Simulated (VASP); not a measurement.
# Nb (Im-3m) in VASP: single point with r2SCAN

Aim: the single point of Nb with r2SCAN.

Everything below comes from runs of VASP 6.6.1. Logs are shortened: lines on timing, memory, paths and dates and some standing lists are left out, and cuts for length are marked.

## (1) The cell of the first run

Symmetry: Im-3m, No. 229, cubic system. The conventional cell has a = 3.305 Å, b = 3.305 Å, c = 3.305 Å, α = 90.00°, β = 90.00°, γ = 90.00°. Within 3.8 Å of Nb (site symmetry m-3m) lie 14 Nb at 2.86 to 3.30 Å.

## (2) Single point, r2SCAN

File POSCAR:

```
Nb
1.0
   -1.6524247290      1.6524247290      1.6524247290
    1.6524247290     -1.6524247290      1.6524247290
    1.6524247290      1.6524247290     -1.6524247290
Nb
1
Direct
    0.0000000000      0.0000000000      0.0000000000
```

File INCAR.step1:

```
SYSTEM = Nb
PREC = Accurate
ENCUT = 550
ISMEAR = 0
SIGMA = 0.1
LREAL = .FALSE.
LASPH = .TRUE.
NELM = 120
NBANDS = 12
GGA = PE
ALGO = Normal
EDIFF = 1E-5
LWAVE = .TRUE.
LCHARG = .FALSE.
GGA_COMPAT = .FALSE.
```

File INCAR.step2:

```
SYSTEM = Nb
PREC = Accurate
ENCUT = 550
EDIFF = 1E-6
ISMEAR = 0
SIGMA = 0.1
LREAL = .FALSE.
LASPH = .TRUE.
NELM = 120
ALGO = Normal
ISIF = 2
LWAVE = .FALSE.
LCHARG = .FALSE.
METAGGA = R2SCAN
LMIXTAU = .TRUE.
NBANDS = 12
ISTART = 1
GGA_COMPAT = .FALSE.
```

File KPOINTS:

```
Automatic mesh
0
G
  18 18 18
  0 0 0
```

Potentials or basis: VASP PAW PBE potentials, release 64 (Nb_sv).

Run with:

```
$ cat potpaw_PBE.64/Nb_sv/POTCAR > POTCAR
$ cp INCAR.step1 INCAR
$ mpirun -np 1 vasp_std > vasp.out
$ cp INCAR.step2 INCAR
$ mpirun -np 1 vasp_std > vasp.out
```

OUTCAR:

```text
SYSTEM = Nb
   PREC = Accurate
   ENCUT = 550
   EDIFF = 1E-6
   ISMEAR = 0
   LREAL = .FALSE.
   LASPH = .TRUE.
   NELM = 120
   ISIF = 2
   METAGGA = R2SCAN
   ISTART = 1

 ion  position               nearest neighbor table
   1  0.000  0.000  0.000-

  LATTYP: Found a body centered cubic cell.
 ALAT       =     3.3048494580

  Lattice vectors:

 A1 = (  -1.6524247290,   1.6524247290,   1.6524247290)
 A2 = (   1.6524247290,  -1.6524247290,   1.6524247290)
 A3 = (   1.6524247290,   1.6524247290,  -1.6524247290)

Analysis of symmetry for initial positions (statically):
=====================================================================
 Subroutine PRICEL returns:
 Original cell was already a primitive cell.

 Routine SETGRP: Setting up the symmetry group for a
 body centered cubic supercell.

 Subroutine GETGRP returns: Found 48 space group operations
 (whereof 48 operations were pure point group operations)
 out of a pool of 48 trial point group operations.

The static configuration has the point symmetry O_h .

Analysis of symmetry for dynamics (positions and initial velocities):
=====================================================================
 Subroutine PRICEL returns:
 Original cell was already a primitive cell.

 Routine SETGRP: Setting up the symmetry group for a
 body centered cubic supercell.

 Subroutine GETGRP returns: Found 48 space group operations
 (whereof 48 operations were pure point group operations)
 out of a pool of 48 trial point group operations.

The dynamic configuration has the point symmetry O_h .

 Subroutine INISYM returns: Found 48 space group operations
 (whereof 48 operations are pure point group operations),
 and found     1 'primitive' translations

----------------------------------------------------------------------------------------

                                     Primitive cell

  volume of cell :      18.0478

  direct lattice vectors                    reciprocal lattice vectors
    -1.652424729  1.652424729  1.652424729     0.000000000  0.302585644  0.302585644
     1.652424729 -1.652424729  1.652424729     0.302585644  0.000000000  0.302585644
     1.652424729  1.652424729 -1.652424729     0.302585644  0.302585644  0.000000000

  length of vectors
     2.862083586  2.862083586  2.862083586     0.427920721  0.427920721  0.427920721

  position of ions in fractional coordinates (direct lattice)
     0.000000000  0.000000000  0.000000000

  ion indices of the primitive-cell ions
   primitive index   ion index
                 1           1

----------------------------------------------------------------------------------------

 KPOINTS: Automatic mesh

Automatic generation of k-mesh.
 Grid dimensions read from file:
 generate k-points for:   18   18   18

 Generating k-lattice:

  Cartesian coordinates                     Fractional coordinates (reciprocal lattice)
     0.000000000  0.016810314  0.016810314     0.055555556  0.000000000  0.000000000
     0.016810314  0.000000000  0.016810314     0.000000000  0.055555556  0.000000000
     0.016810314  0.016810314  0.000000000     0.000000000  0.000000000  0.055555556

  Length of vectors
     0.023773373  0.023773373  0.023773373

  Shift w.r.t. Gamma in fractional coordinates (k-lattice)
     0.000000000  0.000000000  0.000000000

 Subroutine IBZKPT returns following result:
 ===========================================

 Found    195 irreducible k-points:

 Following reciprocal coordinates:
            Coordinates               Weight
  0.000000  0.000000  0.000000      1.000000
  0.055556  0.000000  0.000000     12.000000
  0.111111  0.000000  0.000000     12.000000
  0.166667  0.000000  0.000000     12.000000
  0.222222  0.000000  0.000000     12.000000
  0.277778  0.000000  0.000000     12.000000
[... 16 lines left out ...]
  0.333333  0.111111  0.000000     48.000000
  0.388889  0.111111  0.000000     48.000000
 [... further k-points ...]
   k-points           NKPTS =    195   k-points in BZ     NKDIM =    195   number of bands    NBANDS=     12
   number of dos      NEDOS =    301   number of ions     NIONS =      1
   total plane-waves  NPLWV =  13824
   dimension x,y,z NGX =    24 NGY =   24 NGZ =   24
   dimension x,y,z NGXF=    48 NGYF=   48 NGZF=   48
   ions per type =               1
   NGX,Y,Z   is equivalent  to a cutoff of  13.94, 13.94, 13.94 a.u.
   NGXF,Y,Z  is equivalent  to a cutoff of  27.88, 27.88, 27.88 a.u.
 SYSTEM =  Nb
   PREC   = accura    normal or accurate (medium, high low for compatibility)
   ISTART =      1    job   : 0-new  1-cont  2-samecut
   ICHARG =      0    charge: 1-file 2-atom 10-const
   ISPIN  =      1    spin polarized calculation?
   LNONCOLLINEAR =      F non collinear calculations
   LSORBIT =      F    spin-orbit coupling
   LASPH  =      T    aspherical Exc in radial PAW
   ENCUT  =  550.0 eV  40.42 Ry    6.36 a.u.   5.47  5.47  5.47*2*pi/ulx,y,z
   NELM   =    120;   NELMIN=  2; NELMDL=  0     # of ELM steps
   EDIFF  = 0.1E-05   stopping-criterion for ELM
   LREAL  =      F    real-space projection
   EDIFFG = 0.1E-04   stopping-criterion for IOM
   NSW    =      0    number of steps for IOM
   IBRION =     -1    ionic relax: 0-MD 1-quasi-New 2-CG
   NFREE  =      0    steps in history (QN), initial steepest desc. (CG)
   ISIF   =      2    stress and relaxation
   ISYM   =      2    0-nonsym 1-usesym 2-fastsym
   POTIM  = 0.5000    time-step for ionic-motion
   TEBEG  =    0.0;   TEEND  =   0.0 temperature during run
   PSTRESS=    0.0 pullay stress
   NELECT =      13.0000    total number of electrons
   NUPDOWN=      -1.0000    fix difference up-down
   EMIN   =  10.00;   EMAX   =-10.00  energy-range for DOS
   EFERMI =   0.00;   METHOD = LEGACY
   ISMEAR =     0;   SIGMA  =   0.10  broadening in eV -4-tet -1-fermi 0-gaus
   EFERMI_NEDOS =   21; number of points for ismear=-14 and -15
   IALGO  =     38    algorithm
   IMIX   =      4    mixing-type and parameters
     AMIX     =   0.40;   BMIX     =  1.00
     AMIX_MAG =   1.60;   BMIX_MAG =  1.00
  volume/ion in A,a.u.               =      18.05       121.79
  Fermi-wavevector in a.u.,A,eV,Ry     =   1.467510  2.773191 29.301292  2.153584
  Thomas-Fermi vector in A             =   2.583119
   LORBIT       =      0    0 simple, 1 ext, 2 COOP (PROOUT), +10 PAW based schemes
   METAGGA = R2SCAN    functional components
   LHFCALC =     F    Hartree Fock is set to
   AEXX    =    0.0000 exact exchange contribution
   IVDW    =     0    specifies the selected vdW correction
   LEPSILON=     F    determine dielectric tensor
   LRPA    =     F    only Hartree local field effects (RPA)
 non-spin polarized calculation
 Gauss-broadening in eV      SIGMA  =   0.10
  energy-cutoff  :      550.00
  volume of cell :       18.05
 maximum number of plane-waves:       543
 NGX is ok and might be reduce to    24

 number of electron      13.0000000 magnetization

 Free energy of the ion-electron system (eV)
  ---------------------------------------------------
  ext. energy  EPLUGINS =         0.00000000
  ---------------------------------------------------
  free energy    TOTEN  =       -24.84612332 eV

  energy without entropy =      -24.83816706  energy(sigma->0) =      -24.84214519

 E-fermi :  11.0860     XC(G=0): -13.6155

 val. band max:       11.0829031863   @ k =  -0.2222   0.2778   0.1111
 cond. band min:      11.0987781423   @ k =  -0.3333   0.4444   0.0556
 fundamental gap:      0.0158749560
 Fermi energy:        11.0860100799

 k-point     1 :       0.0000    0.0000    0.0000
  band No.  band energies     occupation
      1     -45.0530      2.00000
      2     -19.5962      2.00000
      3     -19.5962      2.00000
      4     -19.5962      2.00000
      5       4.8229      2.00000
      6      11.5511      0.00000
      7      11.5511      0.00000
      8      11.5511      0.00000
      9      14.6678      0.00000
     10      14.6678      0.00000
     11      25.9802      0.00000
     12      25.9802      0.00000

 k-point     2 :       0.0556    0.0000    0.0000
  band No.  band energies     occupation
      1     -45.0451      2.00000
      2     -19.6431      2.00000
      3     -19.6102      2.00000
      4     -19.5966      2.00000
      5       4.9570      2.00000
      6      11.4667      0.00000
      7      11.5301      0.00000
      8      11.6778      0.00000
      9      14.5347      0.00000
     10      14.6667      0.00000
     11      26.0911      0.00000
     12      26.2130      0.00000

 k-point     3 :       0.1111    0.0000    0.0000
  band No.  band energies     occupation
      1     -45.0224      2.00000
      2     -19.7769      2.00000
      3     -19.6505      2.00000
      4     -19.5977      2.00000
      5       5.3417      2.00000
      6      11.2337      0.03677
      7      11.4430      0.00000
      8      12.0531      0.00000
      9      14.2497      0.00000
     10      14.6708      0.00000
     11      26.3625      0.00000
     12      26.8876      0.00000
[... 286 lines left out ...]
 k-point    23 :       0.3333    0.1111    0.0000
  band No.  band energies     occupation
      1     -44.8083      2.00000
      2     -20.8465      2.00000
      3     -20.0401      2.00000
      4     -19.6696      2.00000
      5       7.7023      2.00000
      6       9.6659      2.00000
      7      11.5949      0.00000
      8      14.3830      0.00000
      9      15.4616      0.00000
     10      17.2628      0.00000
     11      24.2927      0.00000
     12      25.1067      0.00000

 k-point    24 :       0.3889    0.1111    0.0000
  band No.  band energies     occupation
      1     -44.7861      2.00000
      2     -20.9458      2.00000
      3     -20.0870      2.00000
      4     -19.6718      2.00000
      5       7.6140      2.00000
      6       9.5367      2.00000
      7      12.1910      0.00000
      8      14.5156      0.00000
      9      15.6464      0.00000
     10      18.1135      0.00000
     11      23.6363      0.00000
     12      24.2651      0.00000

 [... further k-points ...]
[... 5 lines left out ...]
  --------------------------------------------------------------------------------------
  -------------------------------------------------------------------------------------
  Total       -0.0187363     -0.0187363     -0.0187363     -0.0000000     -0.0000000      0.0000000
  in kB       -1.6632946     -1.6632946     -1.6632946     -0.0000000     -0.0000000      0.0000000
  external PRESSURE =      -1.6632946 kB  Pullay stress =       0.0000000 kB

 VOLUME and BASIS-vectors are now :
 -----------------------------------------------------------------------------
  energy-cutoff  :      550.00
  volume of cell :       18.05
      direct lattice vectors                 reciprocal lattice vectors
    -1.652424729  1.652424729  1.652424729     0.000000000  0.302585644  0.302585644
     1.652424729 -1.652424729  1.652424729     0.302585644  0.000000000  0.302585644
     1.652424729  1.652424729 -1.652424729     0.302585644  0.302585644  0.000000000

 POSITION                                       TOTAL-FORCE (eV/Angst)
 -----------------------------------------------------------------------------------
      0.00000      0.00000      0.00000         0.000000     -0.000000      0.000000
 -----------------------------------------------------------------------------------
    total drift:                                0.000000     -0.000000      0.000000

  FREE ENERGIE OF THE ION-ELECTRON SYSTEM (eV)
  ---------------------------------------------------
  free  energy   TOTEN  =       -24.8461233158 eV

  energy  without entropy=      -24.8381670579  energy(sigma->0) =      -24.84214519
```

It took 87 s on 1 thread of Intel Xeon 8481C, shared host; peak memory 0.18 GiB.

Results:

* Free energy: -24.8461 eV
* Pressure: -0.2 GPa
* Band gap on the k mesh: zero (an odd number of electrons rules out a gap without spin polarisation)

Caveat: the PAW data sets were made with another functional, which shifts forces and pressure a little.
